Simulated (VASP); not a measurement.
# Se (P3_121) in VASP: further runs

Se is run at these levels: PBE, LDA; tasks: single point.

Everything below comes from runs of VASP 6.6.1. Logs are shortened: lines on timing, memory, paths and dates and some standing lists are left out, and cuts for length are marked.

### Step 1. The cell of the first run

Symmetry: P3_121, No. 152, trigonal system. The conventional cell has a = 4.366 Å, b = 4.366 Å, c = 4.954 Å, α = 90.00°, β = 90.00°, γ = 120.00°. Within 3.1 Å of Se (site symmetry 2) lie 2 Se at 2.37 Å.

### Step 2. Single point, PBE

INCAR

```
PREC = Accurate ; ENCUT = 520
EDIFF = 1E-7 ; ISMEAR = 0
SIGMA = 0.015 ; LREAL = F
LASPH = T ; NELM = 80
ALGO = Normal ; ISIF = 2
LWAVE = F ; LCHARG = T
GGA = PE ; LELF = T
LVHAR = T ; NBANDS = 16
```

KPOINTS

```
regular mesh
0
Gamma
  7 7 6
```

POSCAR

```
Se
1.0
    4.3662000000      0.0000000000      0.0000000000
   -2.1831000000      3.7812401180      0.0000000000
    0.0000000000      0.0000000000      4.9536000000
Se
3
Direct
    0.7746000000      0.7746000000      0.0000000000
    0.0000000000      0.2254000000      0.6666666667
    0.2254000000      0.0000000000      0.3333333333
```

Potentials or basis: VASP PAW PBE potentials, release 64 (Se).

The run is started by

```bash
$ cat potpaw_PBE.64/Se/POTCAR > POTCAR
$ mpirun -np 1 vasp_std > vasp.out
```

OUTCAR:

```text
PREC = Accurate
   ENCUT = 520
   EDIFF = 1E-7
   ISMEAR = 0
   LREAL = F
   LASPH = T
   NELM = 80
   ISIF = 2
   GGA = PE

 ion  position               nearest neighbor table
   1  0.775  0.775  0.000-   2 2.37   3 2.37
   2  0.000  0.225  0.667-   1 2.37   3 2.37
   3  0.225  0.000  0.333-   1 2.37   2 2.37

  LATTYP: Found a hexagonal cell.
 ALAT       =     4.3662000000
 C/A-ratio  =     1.1345334616

  Lattice vectors:

 A1 = (   4.3662000000,   0.0000000000,   0.0000000000)
 A2 = (  -2.1831000000,   3.7812401180,   0.0000000000)
 A3 = (   0.0000000000,   0.0000000000,   4.9536000000)

Analysis of symmetry for initial positions (statically):
=====================================================================
 Subroutine PRICEL returns:
 Original cell was already a primitive cell.

 Routine SETGRP: Setting up the symmetry group for a
 hexagonal supercell.

 Subroutine GETGRP returns: Found  6 space group operations
 (whereof  2 operations were pure point group operations)
 out of a pool of 24 trial point group operations.

The static configuration has the point symmetry C_2 .
 The point group associated with its full space group is D_3 .

Analysis of symmetry for dynamics (positions and initial velocities):
=====================================================================
 Subroutine PRICEL returns:
 Original cell was already a primitive cell.

 Routine SETGRP: Setting up the symmetry group for a
 hexagonal supercell.

 Subroutine GETGRP returns: Found  6 space group operations
 (whereof  2 operations were pure point group operations)
 out of a pool of 24 trial point group operations.

The dynamic configuration has the point symmetry C_2 .
 The point group associated with its full space group is D_3 .

 Subroutine INISYM returns: Found  6 space group operations
 (whereof  2 operations are pure point group operations),
 and found     1 'primitive' translations

----------------------------------------------------------------------------------------

                                     Primitive cell

  volume of cell :      81.7822

  direct lattice vectors                    reciprocal lattice vectors
     4.366200000  0.000000000  0.000000000     0.229032110  0.132231751  0.000000000
    -2.183100000  3.781240118  0.000000000     0.000000000  0.264463501  0.000000000
     0.000000000  0.000000000  4.953600000     0.000000000  0.000000000  0.201873385

  length of vectors
     4.366200000  4.366200000  4.953600000     0.264463501  0.264463501  0.201873385

  position of ions in fractional coordinates (direct lattice)
     0.774600000  0.774600000  0.000000000
     0.000000000  0.225400000  0.666666667
     0.225400000  0.000000000  0.333333333

  ion indices of the primitive-cell ions
   primitive index   ion index
                 1           1
                 2           2
                 3           3

----------------------------------------------------------------------------------------

 KPOINTS: regular mesh

Automatic generation of k-mesh.
 Grid dimensions read from file:
 generate k-points for:    7    7    6

 Generating k-lattice:

  Cartesian coordinates                     Fractional coordinates (reciprocal lattice)
     0.032718873  0.018890250  0.000000000     0.142857143  0.000000000  0.000000000
     0.000000000  0.037780500  0.000000000     0.000000000  0.142857143  0.000000000
     0.000000000  0.000000000  0.033645564     0.000000000  0.000000000  0.166666667

  Length of vectors
     0.037780500  0.037780500  0.033645564

  Shift w.r.t. Gamma in fractional coordinates (k-lattice)
     0.000000000  0.000000000  0.000000000

 Subroutine IBZKPT returns following result:
 ===========================================

 Found     40 irreducible k-points:

 Following reciprocal coordinates:
            Coordinates               Weight
  0.000000  0.000000  0.000000      1.000000
  0.142857  0.000000  0.000000      6.000000
  0.285714 -0.000000  0.000000      6.000000
  0.428571  0.000000  0.000000      6.000000
  0.142857  0.142857  0.000000      6.000000
  0.285714  0.142857  0.000000     12.000000
[... 16 lines left out ...]
  0.000000  0.142857  0.333333      6.000000
  0.285714 -0.000000  0.333333      6.000000
 [... further k-points ...]
   k-points           NKPTS =     40   k-points in BZ     NKDIM =     40   number of bands    NBANDS=     16
   number of dos      NEDOS =    301   number of ions     NIONS =      3
   total plane-waves  NPLWV =  40960
   dimension x,y,z NGX =    32 NGY =   32 NGZ =   40
   dimension x,y,z NGXF=    64 NGYF=   64 NGZF=   80
   ions per type =               3
   NGX,Y,Z   is equivalent  to a cutoff of  12.18, 12.18, 13.42 a.u.
   NGXF,Y,Z  is equivalent  to a cutoff of  24.37, 24.37, 26.85 a.u.
 SYSTEM =  unknown system
   PREC   = accura    normal or accurate (medium, high low for compatibility)
   ISTART =      0    job   : 0-new  1-cont  2-samecut
   ICHARG =      2    charge: 1-file 2-atom 10-const
   ISPIN  =      1    spin polarized calculation?
   LNONCOLLINEAR =      F non collinear calculations
   LSORBIT =      F    spin-orbit coupling
   LASPH  =      T    aspherical Exc in radial PAW
   ENCUT  =  520.0 eV  38.22 Ry    6.18 a.u.   8.12  8.12  9.21*2*pi/ulx,y,z
   NELM   =     80;   NELMIN=  2; NELMDL= -5     # of ELM steps
   EDIFF  = 0.1E-06   stopping-criterion for ELM
   LREAL  =      F    real-space projection
   EDIFFG = 0.1E-05   stopping-criterion for IOM
   NSW    =      0    number of steps for IOM
   IBRION =     -1    ionic relax: 0-MD 1-quasi-New 2-CG
   NFREE  =      0    steps in history (QN), initial steepest desc. (CG)
   ISIF   =      2    stress and relaxation
   ISYM   =      2    0-nonsym 1-usesym 2-fastsym
   POTIM  = 0.5000    time-step for ionic-motion
   TEBEG  =    0.0;   TEEND  =   0.0 temperature during run
   PSTRESS=    0.0 pullay stress
   NELECT =      18.0000    total number of electrons
   NUPDOWN=      -1.0000    fix difference up-down
   EMIN   =  10.00;   EMAX   =-10.00  energy-range for DOS
   EFERMI =   0.00;   METHOD = LEGACY
   ISMEAR =     0;   SIGMA  =   0.01  broadening in eV -4-tet -1-fermi 0-gaus
   EFERMI_NEDOS =   21; number of points for ismear=-14 and -15
   IALGO  =     38    algorithm
   IMIX   =      4    mixing-type and parameters
     AMIX     =   0.40;   BMIX     =  1.00
     AMIX_MAG =   1.60;   BMIX_MAG =  1.00
  volume/ion in A,a.u.               =      27.26       183.96
  Fermi-wavevector in a.u.,A,eV,Ry     =   0.988430  1.867862 13.292817  0.976995
  Thomas-Fermi vector in A             =   2.119956
   LORBIT       =      0    0 simple, 1 ext, 2 COOP (PROOUT), +10 PAW based schemes
   GGA     = PE    functional components
   LHFCALC =     F    Hartree Fock is set to
   AEXX    =    0.0000 exact exchange contribution
   IVDW    =     0    specifies the selected vdW correction
   LEPSILON=     F    determine dielectric tensor
   LRPA    =     F    only Hartree local field effects (RPA)
 non-spin polarized calculation
 Gauss-broadening in eV      SIGMA  =   0.01
  energy-cutoff  :      520.00
  volume of cell :       81.78
 maximum number of plane-waves:      2214
   NGX = 17   NGY = 17   NGZ = 19

 number of electron      18.0000001 magnetization

 Free energy of the ion-electron system (eV)
  ---------------------------------------------------
  ext. energy  EPLUGINS =         0.00000000
  ---------------------------------------------------
  free energy    TOTEN  =       -10.46996576 eV

  energy without entropy =      -10.46996576  energy(sigma->0) =      -10.46996576

 E-fermi :   2.7959     XC(G=0):  -8.8424

 val. band max:        2.6765833987   @ k =   0.4286   0.1429   0.5000
 cond. band min:       3.8914878838   @ k =   0.0000   0.0000   0.5000
 fundamental gap:      1.2149044852
 Fermi energy:         2.7959094988

 k-point     1 :       0.0000    0.0000    0.0000
  band No.  band energies     occupation
      1     -13.1746      2.00000
      2      -9.0519      2.00000
      3      -9.0519      2.00000
      4      -1.1591      2.00000
      5      -1.1591      2.00000
      6      -1.0822      2.00000
[... 8 lines left out ...]
     15       9.1618      0.00000
     16      11.0592      0.00000

 k-point     2 :       0.1429    0.0000    0.0000
  band No.  band energies     occupation
      1     -13.0962      2.00000
      2      -9.1239      2.00000
      3      -9.0444      2.00000
      4      -1.7427      2.00000
      5      -1.4100      2.00000
      6      -0.8960      2.00000
[... 8 lines left out ...]
     15       9.8478      0.00000
     16      11.0055      0.00000

 k-point     3 :       0.2857   -0.0000    0.0000
  band No.  band energies     occupation
      1     -12.9020      2.00000
      2      -9.3199      2.00000
      3      -9.0269      2.00000
      4      -2.2684      2.00000
      5      -1.7739      2.00000
      6      -0.9287      2.00000
[... 8 lines left out ...]
     15      10.8838      0.00000
     16      11.7526      0.00000

 k-point     4 :       0.4286    0.0000    0.0000
  band No.  band energies     occupation
      1     -12.7221      2.00000
      2      -9.5171      2.00000
      3      -9.0122      2.00000
      4      -2.4604      2.00000
      5      -2.0049      2.00000
      6      -0.8368      2.00000
[... 8 lines left out ...]
     15      11.9577      0.00000
     16      12.6572      0.00000
[... 324 lines left out ...]
 k-point    22 :       0.1429    0.0000    0.3333
  band No.  band energies     occupation
      1     -12.5806      2.00000
      2     -11.1223      2.00000
      3      -7.3152      2.00000
      4      -2.1383      2.00000
      5      -1.2560      2.00000
      6      -0.6889      2.00000
[... 8 lines left out ...]
     15      10.3495      0.00000
     16      10.6334      0.00000

 k-point    23 :       0.0000    0.1429    0.3333
  band No.  band energies     occupation
      1     -12.5795      2.00000
      2     -11.1256      2.00000
      3      -7.3036      2.00000
      4      -2.1695      2.00000
      5      -1.3484      2.00000
      6      -0.7134      2.00000
[... 8 lines left out ...]
     15      10.1711      0.00000
     16      10.8577      0.00000

 k-point    24 :       0.2857   -0.0000    0.3333
  band No.  band energies     occupation
      1     -12.4069      2.00000
      2     -11.0129      2.00000
      3      -7.7165      2.00000
      4      -2.4874      2.00000
      5      -1.7592      2.00000
      6      -0.9105      2.00000
[... 8 lines left out ...]
     15      10.3153      0.00000
     16      10.9501      0.00000

 [... further k-points ...]

------------------------ aborting loop because EDIFF is reached ----------------------------------------

  FORCE on cell =-STRESS in cart. coord.  units (eV):
  Direction    XX          YY          ZZ          XY          YZ          ZX
  --------------------------------------------------------------------------------------
  -------------------------------------------------------------------------------------
  Total        1.1737101      1.1737101      2.1086795      0.0000000      0.0000000      0.0000000
  in kB       22.9938981     22.9938981     41.3106796      0.0000000      0.0000000      0.0000000
  external PRESSURE =      29.0994919 kB  Pullay stress =       0.0000000 kB

 VOLUME and BASIS-vectors are now :
 -----------------------------------------------------------------------------
  energy-cutoff  :      520.00
  volume of cell :       81.78
      direct lattice vectors                 reciprocal lattice vectors
     4.366200000  0.000000000  0.000000000     0.229032110  0.132231751  0.000000000
    -2.183100000  3.781240118  0.000000000     0.000000000  0.264463501  0.000000000
     0.000000000  0.000000000  4.953600000     0.000000000  0.000000000  0.201873385

 POSITION                                       TOTAL-FORCE (eV/Angst)
 -----------------------------------------------------------------------------------
      1.69103      2.92895      0.00000        -0.216726     -0.375380     -0.000000
     -0.49207      0.85229      3.30240        -0.216726      0.375380     -0.000000
      0.98414      0.00000      1.65120         0.433451     -0.000000      0.000000
 -----------------------------------------------------------------------------------
    total drift:                                0.000000      0.000000      0.000000

  FREE ENERGIE OF THE ION-ELECTRON SYSTEM (eV)
  ---------------------------------------------------
  free  energy   TOTEN  =       -10.4699657623 eV

  energy  without entropy=      -10.4699657623  energy(sigma->0) =      -10.46996576
```

Wall time 18 s (1 thread of Intel Xeon 6975P-C (Granite Rapids), shared host); peak memory 0.2 GiB.

What came out:

```yaml
Free_energy: -10.4700 eV
Pressure: 2.9 GPa
Largest_force: 0.433 eV/Å
Band_gap_on_the_k_mesh: 1.21 eV (least direct gap 1.47 eV)
```

Forces on the atoms (eV/Å):
```
Se  -0.217 -0.375  0.000
Se  -0.217  0.375  0.000
Se   0.433  0.000  0.000
```

Levels at points of the mesh, in eV from the valence-band top:
```tsv
k point	band 6	band 7	band 8	band 9	band 10	band 11	band 12	band 13
(0.00, 0.00, 0.00)	-3.76	-2.05	-2.05	-0.42	1.88	1.88	2.17	6.17
(0.00, 0.00, 0.50)	-3.39	-1.55	-1.55	-1.13	1.21	1.21	1.28	6.26
```

A k mesh can miss the band edges.

[end of part 1 of 2]
